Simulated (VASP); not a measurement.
# Ti (I4/mmm) in VASP: a series of runs

Runs on Ti. Level: r2SCAN. Tasks: single point.

Program: VASP 6.6.1. These are calculated values, not measurements. Logs are shortened: lines on timing, memory, paths and dates and some standing lists are left out, and cuts for length are marked.

### 1 The cell of the first run

It takes space group I4/mmm (No. 139, tetragonal). The conventional cell has a = 2.906 Å, b = 2.906 Å, c = 4.316 Å, α = 90.00°, β = 90.00°, γ = 90.00°. Within 3.8 Å of Ti (site symmetry 4/mmm) lie 12 Ti at 2.91 to 2.98 Å.

### 2 Single point, r2SCAN (strain +0.000 along x and y, +0.050 along z)

POSCAR reads:

```
Ti
1.0
    0.0000000000      2.0551516167      2.1579091975
    2.0551516167      0.0000000000      2.1579091975
    2.0551516167      2.0551516167      0.0000000000
Ti
1
Direct
    0.0000000000      0.0000000000      0.0000000000
```

INCAR.step1 reads:

```
PREC = Accurate
ENCUT = 520
ISMEAR = 0
SIGMA = 0.15
LREAL = False
LASPH = True
NELM = 80
NBANDS = 12
GGA = PE
ALGO = Normal
EDIFF = 1E-4
LWAVE = True
LCHARG = False
```

INCAR.step2 reads:

```
PREC = Accurate
ENCUT = 520
EDIFF = 1E-7
ISMEAR = 0
SIGMA = 0.15
LREAL = False
LASPH = True
NELM = 80
ALGO = Normal
ISIF = 2
LWAVE = False
LCHARG = False
METAGGA = R2SCAN
LMIXTAU = True
NBANDS = 12
ISTART = 1
```

KPOINTS reads:

```
regular mesh
0
Gamma
  26 26 26
```

Potentials or basis: VASP PAW PBE potentials, release 64 (Ti_sv).

Launch:

```bash
$ cat potpaw_PBE.64/Ti_sv/POTCAR > POTCAR
$ cp INCAR.step1 INCAR
$ mpirun -np 1 vasp_std > vasp.out
$ cp INCAR.step2 INCAR
$ mpirun -np 1 vasp_std > vasp.out
```

OUTCAR:

```text
PREC = Accurate
   ENCUT = 520
   EDIFF = 1E-7
   ISMEAR = 0
   LREAL = False
   LASPH = True
   NELM = 80
   ISIF = 2
   METAGGA = R2SCAN
   ISTART = 1

 ion  position               nearest neighbor table
   1  0.000  0.000  0.000-

  LATTYP: Found a body centered tetragonal cell.
 ALAT       =     2.9064232891
 C/A-ratio  =     1.4849242405

  Lattice vectors:

 A1 = (  -2.0551516167,   0.0000000000,   2.1579091975)
 A2 = (   2.0551516167,   0.0000000000,   2.1579091975)
 A3 = (   0.0000000000,   2.0551516167,  -2.1579091975)

Analysis of symmetry for initial positions (statically):
=====================================================================
 Subroutine PRICEL returns:
 Original cell was already a primitive cell.

 Routine SETGRP: Setting up the symmetry group for a
 body centered tetragonal supercell.

 Subroutine GETGRP returns: Found 16 space group operations
 (whereof 16 operations were pure point group operations)
 out of a pool of 16 trial point group operations.

The static configuration has the point symmetry D_4h.

Analysis of symmetry for dynamics (positions and initial velocities):
=====================================================================
 Subroutine PRICEL returns:
 Original cell was already a primitive cell.

 Routine SETGRP: Setting up the symmetry group for a
 body centered tetragonal supercell.

 Subroutine GETGRP returns: Found 16 space group operations
 (whereof 16 operations were pure point group operations)
 out of a pool of 16 trial point group operations.

The dynamic configuration has the point symmetry D_4h.

 Subroutine INISYM returns: Found 16 space group operations
 (whereof 16 operations are pure point group operations),
 and found     1 'primitive' translations

----------------------------------------------------------------------------------------

                                     Primitive cell

  volume of cell :      18.2285

  direct lattice vectors                    reciprocal lattice vectors
     0.000000000  2.055151617  2.157909197    -0.243291053  0.243291053  0.231705764
     2.055151617  0.000000000  2.157909197     0.243291053 -0.243291053  0.231705764
     2.055151617  2.055151617  0.000000000     0.243291053  0.243291053 -0.231705764

  length of vectors
     2.979969844  2.979969844  2.906423289     0.414811564  0.414811564  0.414811564

  position of ions in fractional coordinates (direct lattice)
     0.000000000  0.000000000  0.000000000

  ion indices of the primitive-cell ions
   primitive index   ion index
                 1           1

----------------------------------------------------------------------------------------

 KPOINTS: regular mesh

Automatic generation of k-mesh.
 Grid dimensions read from file:
 generate k-points for:   26   26   26

 Generating k-lattice:

  Cartesian coordinates                     Fractional coordinates (reciprocal lattice)
    -0.009357348  0.009357348  0.008911760     0.038461538  0.000000000  0.000000000
     0.009357348 -0.009357348  0.008911760     0.000000000  0.038461538  0.000000000
     0.009357348  0.009357348 -0.008911760     0.000000000  0.000000000  0.038461538

  Length of vectors
     0.015954291  0.015954291  0.015954291

  Shift w.r.t. Gamma in fractional coordinates (k-lattice)
     0.000000000  0.000000000  0.000000000

 Subroutine IBZKPT returns following result:
 ===========================================

 Found   1330 irreducible k-points:

 Following reciprocal coordinates:
            Coordinates               Weight
  0.000000  0.000000  0.000000      1.000000
  0.038462 -0.000000  0.000000      8.000000
  0.076923 -0.000000  0.000000      8.000000
  0.115385 -0.000000  0.000000      8.000000
  0.153846 -0.000000  0.000000      8.000000
  0.192308 -0.000000  0.000000      8.000000
[... 16 lines left out ...]
  0.346154  0.038462  0.000000      8.000000
  0.384615  0.038462  0.000000      8.000000
 [... further k-points ...]
   k-points           NKPTS =   1330   k-points in BZ     NKDIM =   1330   number of bands    NBANDS=     12
   number of dos      NEDOS =    301   number of ions     NIONS =      1
   total plane-waves  NPLWV =  13824
   dimension x,y,z NGX =    24 NGY =   24 NGZ =   24
   dimension x,y,z NGXF=    48 NGYF=   48 NGZF=   48
   ions per type =               1
   NGX,Y,Z   is equivalent  to a cutoff of  13.39, 13.39, 13.73 a.u.
   NGXF,Y,Z  is equivalent  to a cutoff of  26.78, 26.78, 27.46 a.u.
 SYSTEM =  unknown system
   PREC   = accura    normal or accurate (medium, high low for compatibility)
   ISTART =      1    job   : 0-new  1-cont  2-samecut
   ICHARG =      0    charge: 1-file 2-atom 10-const
   ISPIN  =      1    spin polarized calculation?
   LNONCOLLINEAR =      F non collinear calculations
   LSORBIT =      F    spin-orbit coupling
   LASPH  =      T    aspherical Exc in radial PAW
   ENCUT  =  520.0 eV  38.22 Ry    6.18 a.u.   5.54  5.54  5.40*2*pi/ulx,y,z
   NELM   =     80;   NELMIN=  2; NELMDL=  0     # of ELM steps
   EDIFF  = 0.1E-06   stopping-criterion for ELM
   LREAL  =      F    real-space projection
   EDIFFG = 0.1E-05   stopping-criterion for IOM
   NSW    =      0    number of steps for IOM
   IBRION =     -1    ionic relax: 0-MD 1-quasi-New 2-CG
   NFREE  =      0    steps in history (QN), initial steepest desc. (CG)
   ISIF   =      2    stress and relaxation
   ISYM   =      2    0-nonsym 1-usesym 2-fastsym
   POTIM  = 0.5000    time-step for ionic-motion
   TEBEG  =    0.0;   TEEND  =   0.0 temperature during run
   PSTRESS=    0.0 pullay stress
   NELECT =      12.0000    total number of electrons
   NUPDOWN=      -1.0000    fix difference up-down
   EMIN   =  10.00;   EMAX   =-10.00  energy-range for DOS
   EFERMI =   0.00;   METHOD = LEGACY
   ISMEAR =     0;   SIGMA  =   0.15  broadening in eV -4-tet -1-fermi 0-gaus
   EFERMI_NEDOS =   21; number of points for ismear=-14 and -15
   IALGO  =     38    algorithm
   IMIX   =      4    mixing-type and parameters
     AMIX     =   0.40;   BMIX     =  1.00
     AMIX_MAG =   1.60;   BMIX_MAG =  1.00
  volume/ion in A,a.u.               =      18.23       123.01
  Fermi-wavevector in a.u.,A,eV,Ry     =   1.424136  2.691228 27.594857  2.028165
  Thomas-Fermi vector in A             =   2.544660
   LORBIT       =      0    0 simple, 1 ext, 2 COOP (PROOUT), +10 PAW based schemes
   METAGGA = R2SCAN    functional components
   LHFCALC =     F    Hartree Fock is set to
   AEXX    =    0.0000 exact exchange contribution
   IVDW    =     0    specifies the selected vdW correction
   LEPSILON=     F    determine dielectric tensor
   LRPA    =     F    only Hartree local field effects (RPA)
 non-spin polarized calculation
 Gauss-broadening in eV      SIGMA  =   0.15
  energy-cutoff  :      520.00
  volume of cell :       18.23
 maximum number of plane-waves:       517
 NGX is ok and might be reduce to    24

 number of electron      11.9999998 magnetization

 Free energy of the ion-electron system (eV)
  ---------------------------------------------------
  ext. energy  EPLUGINS =         0.00000000
  ---------------------------------------------------
  free energy    TOTEN  =       -12.87398220 eV

  energy without entropy =      -12.85499111  energy(sigma->0) =      -12.86448666

 E-fermi :   7.7133     XC(G=0): -12.1668

 val. band max:        7.7131681026   @ k =  -0.2308   0.0769   0.0000
 cond. band min:       7.7152629564   @ k =  -0.3846   0.3077   0.2308
 fundamental gap:      0.0020948538
 Fermi energy:         7.7132760529

 k-point     1 :       0.0000    0.0000    0.0000
  band No.  band energies     occupation
      1     -51.4260      2.00000
      2     -26.2810      2.00000
      3     -26.2778      2.00000
      4     -26.2777      2.00000
      5       1.3669      2.00000
      6       8.4439      0.00000
      7       8.8179      0.00000
      8       8.8179      0.00000
      9      10.1524      0.00000
     10      10.5794      0.00000
     11      23.2855      0.00000
     12      27.1407      0.00000

 k-point     2 :       0.0385   -0.0000    0.0000
  band No.  band energies     occupation
      1     -51.4245      2.00000
      2     -26.2879      2.00000
      3     -26.2811      2.00000
      4     -26.2786      2.00000
      5       1.4149      2.00000
      6       8.4473      0.00000
      7       8.8004      0.00000
      8       8.8351      0.00000
      9      10.1437      0.00000
     10      10.5654      0.00000
     11      23.3194      0.00000
     12      26.9950      0.00000

 k-point     3 :       0.0769   -0.0000    0.0000
  band No.  band energies     occupation
      1     -51.4200      2.00000
      2     -26.3140      2.00000
      3     -26.2854      2.00000
      4     -26.2810      2.00000
      5       1.5571      2.00000
      6       8.4397      0.00000
      7       8.7658      0.00000
      8       8.8845      0.00000
      9      10.1219      0.00000
     10      10.5268      0.00000
     11      23.3965      0.00000
     12      26.3127      0.00000

 k-point     4 :       0.1154   -0.0000    0.0000
  band No.  band energies     occupation
      1     -51.4128      2.00000
      2     -26.3559      2.00000
      3     -26.2920      2.00000
      4     -26.2850      2.00000
      5       1.7895      2.00000
      6       8.3755      0.00000
      7       8.7590      0.00000
      8       8.9581      0.00000
      9      10.1006      0.00000
     10      10.4736      0.00000
     11      23.4193      0.00000
     12      25.3421      0.00000

 k-point     5 :       0.1538   -0.0000    0.0000
  band No.  band energies     occupation
      1     -51.4033      2.00000
      2     -26.4109      2.00000
      3     -26.3006      2.00000
      4     -26.2902      2.00000
      5       2.1049      2.00000
      6       8.2435      0.00000
      7       8.7870      0.00000
      8       9.0413      0.00000
      9      10.1020      0.00000
     10      10.4236      0.00000
     11      23.1091      0.00000
     12      24.6001      0.00000
[... 228 lines left out ...]
      1     -51.3712      2.00000
      2     -26.5888      2.00000
      3     -26.3288      2.00000
      4     -26.3151      2.00000
      5       3.2662      2.00000
      6       7.7826      0.51340
      7       8.7624      0.00000
      8       9.1677      0.00000
      9      10.2553      0.00000
     10      10.6280      0.00000
     11      20.5335      0.00000
     12      23.9345      0.00000

 k-point    22 :       0.3077    0.0385    0.0000
  band No.  band energies     occupation
      1     -51.3586      2.00000
      2     -26.6586      2.00000
      3     -26.3406      2.00000
      4     -26.3216      2.00000
      5       3.7480      2.00000
      6       7.6803      1.24389
      7       8.6761      0.00000
      8       9.1312      0.00000
      9      10.4757      0.00000
     10      10.7501      0.00000
     11      19.4513      0.00000
     12      23.6262      0.00000

 k-point    23 :       0.3462    0.0385    0.0000
  band No.  band energies     occupation
      1     -51.3469      2.00000
      2     -26.7236      2.00000
      3     -26.3518      2.00000
      4     -26.3273      2.00000
      5       4.2083      2.00000
      6       7.6368      1.52917
      7       8.5900      0.00000
      8       9.0690      0.00000
      9      10.7203      0.00000
     10      10.8963      0.00000
     11      18.4216      0.00000
     12      23.2890      0.00000

 k-point    24 :       0.3846    0.0385    0.0000
  band No.  band energies     occupation
      1     -51.3366      2.00000
      2     -26.7800      2.00000
      3     -26.3618      2.00000
      4     -26.3319      2.00000
      5       4.6035      2.00000
      6       7.6700      1.31692
      7       8.5169      0.00000
      8       8.9989      0.00000
      9      10.9643      0.00000
     10      11.0407      0.00000
     11      17.4845      0.00000
     12      22.9713      0.00000

 [... further k-points ...]

------------------------ aborting loop because EDIFF is reached ----------------------------------------

  FORCE on cell =-STRESS in cart. coord.  units (eV):
  Direction    XX          YY          ZZ          XY          YZ          ZX
  --------------------------------------------------------------------------------------
  -------------------------------------------------------------------------------------
  Total       -0.4681130     -0.4681130     -0.6584747      0.0000000      0.0000000     -0.0000000
  in kB      -41.1443644    -41.1443644    -57.8760338      0.0000000      0.0000000     -0.0000000
  external PRESSURE =     -46.7215875 kB  Pullay stress =       0.0000000 kB

 VOLUME and BASIS-vectors are now :
 -----------------------------------------------------------------------------
  energy-cutoff  :      520.00
  volume of cell :       18.23
      direct lattice vectors                 reciprocal lattice vectors
     0.000000000  2.055151617  2.157909197    -0.243291053  0.243291053  0.231705764
     2.055151617  0.000000000  2.157909197     0.243291053 -0.243291053  0.231705764
     2.055151617  2.055151617  0.000000000     0.243291053  0.243291053 -0.231705764

 POSITION                                       TOTAL-FORCE (eV/Angst)
 -----------------------------------------------------------------------------------
      0.00000      0.00000      0.00000         0.000000      0.000000      0.000000
 -----------------------------------------------------------------------------------
    total drift:                               -0.000000      0.000000     -0.000000

  FREE ENERGIE OF THE ION-ELECTRON SYSTEM (eV)
  ---------------------------------------------------
  free  energy   TOTEN  =       -12.8739822010 eV

  energy  without entropy=      -12.8549911110  energy(sigma->0) =      -12.86448666
```

It took 10 min on 1 thread of Intel Xeon Platinum 8488C (Sapphire Rapids), shared host; peak memory 0.39 GiB.

What came out:

- Free energy: -12.8740 eV
- Pressure: -4.7 GPa
- Band gap on the k mesh: zero (bands 6 and 7 overlap by 1.30 eV)

Levels at points of the mesh, in eV from the Fermi level:
```
           k point  band 4  band 5  band 6  band 7  band 8  band 9
(0.00, 0.00, 0.00)  -33.99   -6.35    0.73    1.10    1.10    2.44
(0.50, 0.00, 0.00)  -34.05   -2.59    0.35    0.72    1.12    3.54
(0.50, 0.50, 0.00)  -34.17   -2.49   -1.55    2.00    3.70    3.82
(0.50, 0.00, 0.50)  -34.18   -2.46   -1.66    2.92    3.66    3.69
```

Caveat: the cell differs from its parent crystal (strain +0.000 along x and y, +0.050 along z); the cell stands under tension; the PAW data sets were made with another functional, which shifts forces and pressure a little.

### 3 Single point, r2SCAN (strain +0.025 along x and y, +0.000 along z)

POSCAR reads:

```
Ti
1.0
    0.0000000000      2.1065304071      2.0551516167
    2.1065304071      0.0000000000      2.0551516167
    2.1065304071      2.1065304071      0.0000000000
Ti
1
Direct
    0.0000000000      0.0000000000      0.0000000000
```

INCAR.step1 reads:

```
SYSTEM = Ti
PREC = Accurate
ENCUT = 520
ISMEAR = 0
SIGMA = 0.15
LREAL = .False.
LASPH = .True.
NELM = 100
NBANDS = 12
GGA = PE
ALGO = Normal
EDIFF = 1E-4
LWAVE = .True.
LCHARG = .False.
```

INCAR.step2 reads:

```
SYSTEM = Ti
PREC = Accurate
ENCUT = 520
EDIFF = 1E-7
ISMEAR = 0
SIGMA = 0.15
LREAL = .False.
LASPH = .True.
NELM = 100
ALGO = Normal
ISIF = 2
LWAVE = .False.
LCHARG = .False.
METAGGA = R2SCAN
LMIXTAU = .True.
NBANDS = 12
ISTART = 1
```

KPOINTS reads:

```
Automatic mesh
0
Gamma
  26 26 26
  0 0 0
```

Potentials or basis: VASP PAW PBE potentials, release 64 (Ti_sv).

Launch:

```bash
$ cat potpaw_PBE.64/Ti_sv/POTCAR > POTCAR
$ cp INCAR.step1 INCAR
$ mpirun -np 1 vasp_std > vasp.out
$ cp INCAR.step2 INCAR
$ mpirun -np 1 vasp_std > vasp.out
```

It took 9.8 min on 1 thread of Intel Xeon Platinum 8488C (Sapphire Rapids), shared host; peak memory 0.39 GiB.

The run converged. Its results:

| Item | Value |
| --- | --- |
| Free energy | -12.8760 eV |
| Pressure | -4.7 GPa |
| Band gap on the k mesh | zero (bands 6 and 7 overlap by 1.44 eV) |

Stress tensor (GPa, compression positive):
```
-4.98  0.00  0.00
 0.00 -4.98  0.00
 0.00  0.00 -4.12
```

Levels at points of the mesh, in eV from the Fermi level:
```csv
k point,band 2,band 3,band 4,band 5,band 6,band 7,band 8,band 9,band 10,band 11
"(0.00, 0.00, 0.00)",-34.00,-34.00,-34.00,-6.35,0.91,0.91,1.09,2.56,2.76,15.53
"(0.50, 0.00, 0.00)",-34.59,-34.08,-34.06,-2.59,0.34,0.81,1.02,3.57,3.66,8.07
"(0.50, 0.50, 0.00)",-34.55,-34.22,-34.22,-2.46,-1.68,2.92,3.67,3.83,3.83,10.74
"(0.50, 0.00, 0.50)",-34.55,-34.21,-34.18,-2.48,-1.61,2.44,3.67,3.76,3.89,10.30
```

Caveat: the cell differs from its parent crystal (strain +0.025 along x and y, +0.000 along z); the cell stands under tension; the PAW data sets were made with another functional, which shifts forces and pressure a little.

(Continued in part 2 of 2.)
